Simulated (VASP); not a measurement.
**Si11GeO24 (a cell with a defect): single point with PBE**

System: Si11GeO24 (a cell with a defect).

```
Si O Ge
1.0
    -2.51041    4.34816    5.50927
     5.02082    0.00000    5.50927
     5.02082    8.69631    0.00000
Si O Ge
11 24 1
Direct
  0.40330 0.92321 0.03904
  0.90528 0.42960 0.28088
  0.99825 0.99854 0.26433
  0.49939 0.49765 0.01262
  0.08874 0.56946 0.45364
  0.59430 0.06743 0.20370
  0.39999 0.93984 0.53721
  0.90221 0.42964 0.78476
  0.99931 0.00105 0.76378
  0.09952 0.57035 0.94678
  0.59824 0.06806 0.70697
  0.05994 0.47996 0.33720
  0.56251 0.97080 0.09262
  0.06424 0.80616 0.39105
  0.56360 0.30372 0.13765
  0.18148 0.02197 0.11915
  0.68292 0.53803 0.35330
  0.30760 0.45933 0.47574
  0.81668 0.97344 0.22176
  0.42890 0.68697 0.07965
  0.93166 0.19256 0.32576
  0.43496 0.02117 0.36093
  0.94374 0.51648 0.10451
  0.06566 0.48057 0.83232
  0.55950 0.99368 0.58666
  0.07091 0.80762 0.88718
  0.58027 0.30416 0.65406
  0.17729 0.03843 0.61659
  0.68337 0.52846 0.86947
  0.32218 0.47322 0.96427
  0.82087 0.96492 0.72355
  0.42276 0.70331 0.59043
  0.92816 0.19281 0.82833
  0.43859 0.01379 0.86286
  0.92587 0.52261 0.60946
  0.49853 0.50175 0.51692
```

```json
{
 "Program": "VASP 6.6.1",
 "Task": "single point",
 "Functional": "PBE",
 "Potentials or basis": "VASP PAW PBE potentials, release 64 (Si, O, Ge_d)",
 "Cutoff": "520 eV",
 "k mesh": "1 × 1 × 1, shifted",
 "Occupations": "gaussian, width 0.01 eV",
 "Spin": "collinear spin",
 "Fixed moment": "1 μB",
 "Dipole correction": "no",
 "Charge": "1",
 "Further INCAR settings": "LREAL = Auto; ALGO = Normal; EDIFF = 1e-06; NBANDS = 129; NELECT = 201.0"
}
```

- Largest force: 0.109 eV/Å
- Net moment: 1.00 μB per cell
- Site moments: Si -0.00; O +0.04, +0.03, +0.02, +0.05 (each value once); Ge -0.00 μB
- Valence electrons inside the program's atomic spheres: Si 1.60, 1.61 (each value once); O 5.22, 5.21, 5.15, 5.16 (each value once); Ge 12.71

Forces in eV/Å, atoms in the order of the input:
```
Si   0.007 -0.014  0.002
Si  -0.008  0.007  0.003
Si   0.011  0.021 -0.001
Si  -0.005  0.012  0.007
Si   0.006 -0.009 -0.009
Si  -0.002  0.004 -0.007
Si   0.013 -0.018  0.021
Si   0.015 -0.025 -0.001
Si  -0.002  0.008 -0.001
Si  -0.014 -0.010  0.009
Si  -0.035 -0.005 -0.014
O    0.005 -0.011 -0.006
O    0.011 -0.008 -0.008
O   -0.009 -0.012  0.000
O   -0.008 -0.004 -0.007
O    0.000  0.014 -0.003
O    0.058  0.032 -0.058
O   -0.010  0.079  0.075
O    0.011 -0.003  0.004
O    0.000 -0.008  0.003
O   -0.005 -0.017  0.006
O   -0.013  0.006  0.010
O   -0.008  0.005  0.004
O    0.012  0.002 -0.007
O    0.010 -0.002 -0.005
O   -0.008 -0.005 -0.008
O    0.027 -0.077  0.037
O    0.002  0.008 -0.010
O   -0.003  0.017 -0.009
O    0.016  0.006  0.004
O    0.019  0.011  0.006
O   -0.078 -0.021 -0.037
O   -0.003 -0.008  0.001
O   -0.004  0.012  0.002
O   -0.014  0.016  0.007
Ge   0.009 -0.002 -0.011
```

Run time: 5.9 min on 1 thread of Oxide Virtual Turin-like Processor, with other jobs on the host, peak memory 0.72 GiB.

Caveat: the k points lie up to 0.92 Å⁻¹ apart, too coarse for converged energies, forces and pressures; the cell carries a net charge on a neutralising background, which shifts energy and pressure; the total moment is fixed, so each spin has its own Fermi level and the state may be an excited one.
